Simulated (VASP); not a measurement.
# Ba3TaGa3Si2O14 (P321) in VASP: relaxation of the atoms with PBE

Aim: the relaxation of the atoms of Ba3TaGa3Si2O14 with PBE.

Everything below comes from runs of VASP 6.6.1. Logs are shortened: lines on timing, memory, paths and dates and some standing lists are left out, and cuts for length are marked.

## (1) The cell of the first run

The structure is trigonal, space group P321 (No. 150). Conventional cell: a = 8.515 Å, b = 8.515 Å, c = 5.192 Å, α = 90.00°, β = 90.00°, γ = 120.00°. Ba (site symmetry 2) has 16 O at 2.68 to 4.19 Å and 4 Si at 3.55 to 3.69 Å and 1 Ta at 3.68 Å and 6 Ga at 3.72 to 4.12 Å within 4.2 Å. Ta (site symmetry 32) has 6 O at 1.98 Å within 2.6 Å. Ga (site symmetry 2) has 4 O at 1.82 to 1.87 Å within 2.4 Å. Within 2.1 Å of Si (site symmetry 3) lie 4 O at 1.60 to 1.64 Å. Within 2.1 Å of O (site symmetry 3) lie 1 Si at 1.60 Å. O (site symmetry 1) has 1 Si at 1.64 Å and 1 Ga at 1.87 Å within 2.2 Å. O (site symmetry 1) has 1 Ga at 1.82 Å and 1 Ta at 1.98 Å within 2.4 Å.

## (2) Relaxation of the atoms, PBE

Contents of INCAR:

```
SYSTEM = Ba3TaGa3Si2O14
PREC = Accurate
ENCUT = 520
EDIFF = 1E-6
ISMEAR = -1
SIGMA = 0.02
LREAL = Auto
LASPH = .TRUE.
NELM = 60
ALGO = Normal
ISIF = 2
LWAVE = .FALSE.
LCHARG = .FALSE.
GGA = PE
IBRION = 2
NSW = 80
EDIFFG = -0.02
KPAR = 4
```

Contents of KPOINTS:

```
Automatic mesh
0
G
  3 3 4
  0 0 0
```

Contents of POSCAR:

```
Ba3TaGa3Si2O14
1.0
    8.5150000000      0.0000000000      0.0000000000
   -4.2575000000      7.3742063132      0.0000000000
    0.0000000000      0.0000000000      5.1920000000
Ba Ta Ga Si O
3 1 3 2 14
Direct
    0.4321200000      0.0000000000      0.0000000000
    0.0000000000      0.4321200000      0.0000000000
    0.5678800000      0.5678800000      0.0000000000
    0.0000000000      0.0000000000      0.0000000000
    0.7452000000      0.0000000000      0.5000000000
    0.0000000000      0.7452000000      0.5000000000
    0.2548000000      0.2548000000      0.5000000000
    0.3333333333      0.6666666667      0.4817000000
    0.6666666667      0.3333333333      0.5183000000
    0.3333333333      0.6666666667      0.7900000000
    0.6666666667      0.3333333333      0.2100000000
    0.4749000000      0.2992000000      0.6440000000
    0.7008000000      0.1757000000      0.6440000000
    0.8243000000      0.5251000000      0.6440000000
    0.2992000000      0.4749000000      0.3560000000
    0.1757000000      0.7008000000      0.3560000000
    0.5251000000      0.8243000000      0.3560000000
    0.2170000000      0.1068000000      0.2247000000
    0.8932000000      0.1102000000      0.2247000000
    0.8898000000      0.7830000000      0.2247000000
    0.1068000000      0.2170000000      0.7753000000
    0.1102000000      0.8932000000      0.7753000000
    0.7830000000      0.8898000000      0.7753000000
```

Potentials or basis: VASP PAW PBE potentials, release 64 (Ba_sv, Ta_pv, Ga_d, Si, O).

Started as:

```
> cat potpaw_PBE.64/Ba_sv/POTCAR potpaw_PBE.64/Ta_pv/POTCAR potpaw_PBE.64/Ga_d/POTCAR potpaw_PBE.64/Si/POTCAR potpaw_PBE.64/O/POTCAR > POTCAR
> mpirun -np 4 vasp_std > vasp.out
```

OUTCAR:

```text
SYSTEM = Ba3TaGa3Si2O14
   PREC = Accurate
   ENCUT = 520
   EDIFF = 1E-6
   ISMEAR = -1
   LREAL = Auto
   LASPH = .TRUE.
   NELM = 60
   ISIF = 2
   GGA = PE
   IBRION = 2
   NSW = 80
   EDIFFG = -0.02

 ion  position               nearest neighbor table
   1  0.432  0.000  0.000-  18 2.68  22 2.68  13 2.73  17 2.73  10 2.75  11 2.75  16 3.02  12 3.02
                             8 3.55   9 3.55   4 3.68   8 3.69   9 3.69   5 3.72   5 3.72   3 4.37
   2  0.000  0.432  0.000-  19 2.68  21 2.68  16 2.73  14 2.73  11 2.75  10 2.75  13 3.02  15 3.02
                             9 3.55   8 3.55   4 3.68   9 3.69   8 3.69   6 3.72   6 3.72   1 4.37
   3  0.568  0.568  0.000-  23 2.68  20 2.68  12 2.73  15 2.73  11 2.75  10 2.75  17 3.02  14 3.02
                             9 3.55   8 3.55   4 3.68   9 3.69   8 3.69   7 3.72   7 3.72   1 4.37
   4  0.000  0.000  0.000-  20 1.98  21 1.98  23 1.98  19 1.98  18 1.98  22 1.98   2 3.68   3 3.68
                             1 3.68
   5  0.745  0.000  0.500-  19 1.82  23 1.82  13 1.87  17 1.87   1 3.72   1 3.72
   6  0.000  0.745  0.500-  22 1.82  20 1.82  14 1.87  16 1.87   2 3.72   2 3.72
   7  0.255  0.255  0.500-  18 1.82  21 1.82  15 1.87  12 1.87   3 3.72   3 3.72
   8  0.333  0.667  0.482-  10 1.60  16 1.64  17 1.64  15 1.64   1 3.55   2 3.55   3 3.55   1 3.69
                             2 3.69   3 3.69
   9  0.667  0.333  0.518-  11 1.60  13 1.64  14 1.64  12 1.64   2 3.55   1 3.55   3 3.55   2 3.69
                             1 3.69   3 3.69
  10  0.333  0.667  0.790-   8 1.60   1 2.75   2 2.75   3 2.75
  11  0.667  0.333  0.210-   9 1.60   2 2.75   1 2.75   3 2.75
  12  0.475  0.299  0.644-   9 1.64   7 1.87   3 2.73   1 3.02
  13  0.701  0.176  0.644-   9 1.64   5 1.87   1 2.73   2 3.02
  14  0.824  0.525  0.644-   9 1.64   6 1.87   2 2.73   3 3.02
  15  0.299  0.475  0.356-   8 1.64   7 1.87   3 2.73   2 3.02
  16  0.176  0.701  0.356-   8 1.64   6 1.87   2 2.73   1 3.02
  17  0.525  0.824  0.356-   8 1.64   5 1.87   1 2.73   3 3.02
  18  0.217  0.107  0.225-   7 1.82   4 1.98   1 2.68
  19  0.893  0.110  0.225-   5 1.82   4 1.98   2 2.68
  20  0.890  0.783  0.225-   6 1.82   4 1.98   3 2.68
  21  0.107  0.217  0.775-   7 1.82   4 1.98   2 2.68
  22  0.110  0.893  0.775-   6 1.82   4 1.98   1 2.68
  23  0.783  0.890  0.775-   5 1.82   4 1.98   3 2.68

  LATTYP: Found a hexagonal cell.
 ALAT       =     8.5150000000
 C/A-ratio  =     0.6097475044

  Lattice vectors:

 A1 = (   8.5150000000,   0.0000000000,   0.0000000000)
 A2 = (  -4.2575000000,   7.3742063132,   0.0000000000)
 A3 = (   0.0000000000,   0.0000000000,   5.1920000000)

Analysis of symmetry for initial positions (statically):
=====================================================================
 Subroutine PRICEL returns:
 Original cell was already a primitive cell.

 Routine SETGRP: Setting up the symmetry group for a
 hexagonal supercell.

 Subroutine GETGRP returns: Found  6 space group operations
 (whereof  6 operations were pure point group operations)
 out of a pool of 24 trial point group operations.

The static configuration has the point symmetry D_3 .

Analysis of symmetry for dynamics (positions and initial velocities):
=====================================================================
 Subroutine PRICEL returns:
 Original cell was already a primitive cell.

 Routine SETGRP: Setting up the symmetry group for a
 hexagonal supercell.

 Subroutine GETGRP returns: Found  6 space group operations
 (whereof  6 operations were pure point group operations)
 out of a pool of 24 trial point group operations.

The dynamic configuration has the point symmetry D_3 .

 Subroutine INISYM returns: Found  6 space group operations
 (whereof  6 operations are pure point group operations),
 and found     1 'primitive' translations

----------------------------------------------------------------------------------------

                                     Primitive cell

  volume of cell :     326.0128

  direct lattice vectors                    reciprocal lattice vectors
     8.515000000  0.000000000  0.000000000     0.117439812  0.067803907  0.000000000
[... 77 lines left out ...]

 Subroutine IBZKPT returns following result:
 ===========================================

 Found     10 irreducible k-points:

 Following reciprocal coordinates:
            Coordinates               Weight
  0.000000  0.000000  0.000000      1.000000
  0.333333  0.000000  0.000000      6.000000
  0.333333  0.333333  0.000000      2.000000
  0.000000  0.000000  0.250000      2.000000
  0.333333  0.000000  0.250000      6.000000
  0.000000  0.333333  0.250000      6.000000
  0.333333  0.333333  0.250000      4.000000
  0.000000  0.000000  0.500000      1.000000
  0.333333  0.000000  0.500000      6.000000
  0.333333  0.333333  0.500000      2.000000
   k-points           NKPTS =     10   k-points in BZ     NKDIM =     10   number of bands    NBANDS=    103
   number of dos      NEDOS =    301   number of ions     NIONS =     23
   total plane-waves  NPLWV = 163840
   dimension x,y,z NGX =    64 NGY =   64 NGZ =   40
   dimension x,y,z NGXF=   128 NGYF=  128 NGZF=   80
   ions per type =               3   1   3   2  14
   NGX,Y,Z   is equivalent  to a cutoff of  12.50, 12.50, 12.81 a.u.
   NGXF,Y,Z  is equivalent  to a cutoff of  24.99, 24.99, 25.62 a.u.
 SYSTEM =  Ba3TaGa3Si2O14
   PREC   = accura    normal or accurate (medium, high low for compatibility)
   ISTART =      0    job   : 0-new  1-cont  2-samecut
   ICHARG =      2    charge: 1-file 2-atom 10-const
   ISPIN  =      1    spin polarized calculation?
   LNONCOLLINEAR =      F non collinear calculations
   LSORBIT =      F    spin-orbit coupling
   LASPH  =      T    aspherical Exc in radial PAW
   ENCUT  =  520.0 eV  38.22 Ry    6.18 a.u.  15.83 15.83  9.65*2*pi/ulx,y,z
   NELM   =     60;   NELMIN=  2; NELMDL= -5     # of ELM steps
   EDIFF  = 0.1E-05   stopping-criterion for ELM
   LREAL  =      T    real-space projection
   EDIFFG = -.2E-01   stopping-criterion for IOM
   NSW    =     80    number of steps for IOM
   IBRION =      2    ionic relax: 0-MD 1-quasi-New 2-CG
   NFREE  =      1    steps in history (QN), initial steepest desc. (CG)
   ISIF   =      2    stress and relaxation
   ISYM   =      2    0-nonsym 1-usesym 2-fastsym
   POTIM  = 0.5000    time-step for ionic-motion
   TEBEG  =    0.0;   TEEND  =   0.0 temperature during run
   PSTRESS=    0.0 pullay stress
   NELECT =     172.0000    total number of electrons
   NUPDOWN=      -1.0000    fix difference up-down
   EMIN   =  10.00;   EMAX   =-10.00  energy-range for DOS
   EFERMI =   0.00;   METHOD = LEGACY
   ISMEAR =    -1;   SIGMA  =   0.02  broadening in eV -4-tet -1-fermi 0-gaus
   EFERMI_NEDOS =   21; number of points for ismear=-14 and -15
   IALGO  =     38    algorithm
   IMIX   =      4    mixing-type and parameters
     AMIX     =   0.40;   BMIX     =  1.00
     AMIX_MAG =   1.60;   BMIX_MAG =  1.00
  volume/ion in A,a.u.               =      14.17        95.65
  Fermi-wavevector in a.u.,A,eV,Ry     =   1.322836  2.499798 23.808779  1.749896
  Thomas-Fermi vector in A             =   2.452488
   LORBIT       =      0    0 simple, 1 ext, 2 COOP (PROOUT), +10 PAW based schemes
   GGA     = PE    functional components
   LHFCALC =     F    Hartree Fock is set to
   AEXX    =    0.0000 exact exchange contribution
   IVDW    =     0    specifies the selected vdW correction
   LEPSILON=     F    determine dielectric tensor
   LRPA    =     F    only Hartree local field effects (RPA)
 conjugate gradient relaxation of ions
 non-spin polarized calculation
  energy-cutoff  :      520.00
  volume of cell :      326.01
 maximum number of plane-waves:      8820
 NGX is ok and might be reduce to    64

--------------------------------------- Ionic step        1  -------------------------------------------

 number of electron     171.9999991 magnetization

 Free energy of the ion-electron system (eV)
  ---------------------------------------------------
  ext. energy  EPLUGINS =         0.00000000
  ---------------------------------------------------
  free energy    TOTEN  =      -167.16030522 eV

  energy without entropy =     -167.16030522  energy(sigma->0) =     -167.16030522

------------------------ aborting loop because EDIFF is reached ----------------------------------------

  FORCE on cell =-STRESS in cart. coord.  units (eV):
  Direction    XX          YY          ZZ          XY          YZ          ZX
  --------------------------------------------------------------------------------------
  -------------------------------------------------------------------------------------
  Total       12.3328849     12.3328849     12.4113357     -0.0000000      0.0000000     -0.0000000
  in kB       60.6094915     60.6094915     60.9950350     -0.0000000      0.0000000     -0.0000000
  external PRESSURE =      60.7380060 kB  Pullay stress =       0.0000000 kB
[... 152 lines left out ...]
  FREE ENERGIE OF THE ION-ELECTRON SYSTEM (eV)
  ---------------------------------------------------
  free  energy   TOTEN  =      -167.1956585144 eV

  energy  without entropy=     -167.1956585144  energy(sigma->0) =     -167.19565851

[... ionic steps 4 to 13 ...]

--------------------------------------- Ionic step       14  -------------------------------------------

 number of electron     172.0000036 magnetization

------------------------ aborting loop because EDIFF is reached ----------------------------------------
[... 109 lines left out ...]
--------------------------------------- Ionic step       16  -------------------------------------------

 number of electron     172.0000036 magnetization

 Free energy of the ion-electron system (eV)
  ---------------------------------------------------
  ext. energy  EPLUGINS =         0.00000000
  ---------------------------------------------------
  free energy    TOTEN  =      -167.22139576 eV

  energy without entropy =     -167.22139576  energy(sigma->0) =     -167.22139576

 E-fermi :   2.2963     XC(G=0): -10.1290

 val. band max:        1.7553998961   @ k =   0.3333   0.3333   0.0000
 cond. band min:       5.6312340067   @ k =   0.0000   0.0000   0.0000
 fundamental gap:      3.8758341106
 Fermi energy:         2.2963089528

 k-point     1 :       0.0000    0.0000    0.0000
  band No.  band energies     occupation
      1     -31.8825      2.00000
      2     -31.8825      2.00000
      3     -31.8095      2.00000
      4     -22.6643      2.00000
      5     -22.6065      2.00000
      6     -22.6065      2.00000
[... 999 lines left out ...]
     97       9.2766      0.00000
     98       9.2766      0.00000
 [bands above 98 left out]

------------------------ aborting loop because EDIFF is reached ----------------------------------------

  FORCE on cell =-STRESS in cart. coord.  units (eV):
  Direction    XX          YY          ZZ          XY          YZ          ZX
  --------------------------------------------------------------------------------------
  -------------------------------------------------------------------------------------
  Total        8.8127289      8.8127289      9.1254506      0.0000000      0.0000000     -0.0000000
  in kB       43.3098196     43.3098196     44.8466780      0.0000000      0.0000000     -0.0000000
  external PRESSURE =      43.8221058 kB  Pullay stress =       0.0000000 kB
[... 38 lines left out ...]
  FREE ENERGIE OF THE ION-ELECTRON SYSTEM (eV)
  ---------------------------------------------------
  free  energy   TOTEN  =      -167.2213957636 eV

  energy  without entropy=     -167.2213957636  energy(sigma->0) =     -167.22139576

 reached required accuracy - stopping structural energy minimisation
```

Run time: 12 min. Hardware: 4 MPI ranks of Intel Xeon 6975P-C (Granite Rapids), shared host; peak memory 0.62 GiB.

What came out:

- Free energy: -167.2214 eV
- Energy gained by relaxing: 2.7 meV/atom
- Ionic steps: 16
- Pressure after relaxing: 4.4 GPa
- Largest force after relaxing: 0.015 eV/Å
- Band gap on the k mesh: 3.88 eV (least direct gap 3.97 eV)

Forces in eV/Å, atoms in the order of the input:
```
Ba  -0.010  0.000  0.000
Ba   0.005 -0.008  0.000
Ba   0.005  0.008  0.000
Ta   0.000  0.000  0.000
Ga   0.007  0.000  0.000
Ga  -0.003  0.006  0.000
Ga  -0.003 -0.006  0.000
Si   0.000  0.000  0.010
Si   0.000  0.000 -0.010
O    0.000  0.000 -0.009
O    0.000  0.000  0.009
O    0.004 -0.010  0.002
O    0.006  0.009  0.002
O   -0.011  0.001  0.002
O   -0.011 -0.001 -0.002
O    0.004  0.010 -0.002
O    0.006 -0.009 -0.002
O    0.006  0.009  0.010
O   -0.011  0.000  0.010
O    0.005 -0.010  0.010
O    0.005  0.010 -0.010
O    0.006 -0.009 -0.010
O   -0.011  0.000 -0.010
```

Step by step:
| step | energy change (eV) | largest force (eV/Å) | pressure (GPa) |
| --- | --- | --- | --- |
| 1 | 0.0000 | 0.3861 | 6.07 |
| 2 | -0.0303 | 0.4856 | 4.78 |
| 3 | -0.0354 | 0.2757 | 5.12 |
| 4 | -0.0432 | 0.4976 | 4.54 |
| 5 | -0.0462 | 0.2974 | 4.75 |
| 6 | -0.0501 | 0.2900 | 4.66 |
| 7 | -0.0508 | 0.1615 | 4.68 |
| 8 | -0.0547 | 0.0887 | 4.61 |
| 9 | -0.0569 | 0.1396 | 4.50 |
| 10 | -0.0597 | 0.0438 | 4.46 |
| 11 | -0.0598 | 0.0699 | 4.46 |
| 12 | -0.0608 | 0.0320 | 4.41 |
| 13 | -0.0608 | 0.0392 | 4.40 |
| 14 | -0.0609 | 0.0726 | 4.40 |
| 15 | -0.0610 | 0.0239 | 4.41 |
| 16 | -0.0611 | 0.0151 | 4.38 |

Final structure:
```xyz
23
Lattice="8.5150 0.0000 0.0000 -4.2575 7.3742 0.0000 0.0000 0.0000 5.1920" Properties=species:S:1:pos:R:3 pbc="T T T"
Ba    3.6899    0.0000    0.0000
Ba   -1.8449    3.1955    0.0000
Ba    2.4126    4.1787    0.0000
Ta    0.0000    0.0000    0.0000
Ga    6.3536    0.0000    2.5960
Ga   -3.1768    5.5024    2.5960
Ga    1.0807    1.8718    2.5960
Si    0.0000    4.9161    2.4850
Si    4.2575    2.4581    2.7070
O     0.0000    4.9161    4.0891
O     4.2575    2.4581    1.1029
O     2.7648    2.1900    3.3772
O     5.2360    1.2994    3.3772
O     4.7717    3.8848    3.3772
O     0.5142    3.4894    1.8148
O    -1.4927    5.1842    1.8148
O     0.9785    6.0748    1.8148
O     1.4197    0.7657    1.1733
O     7.1420    0.8466    1.1733
O     4.2108    5.7619    1.1733
O    -0.0467    1.6123    4.0187
O    -2.8378    6.6085    4.0187
O     2.8845    6.5276    4.0187
```

Caveat: spin-orbit coupling is left out, which moves the levels of the heavy elements.
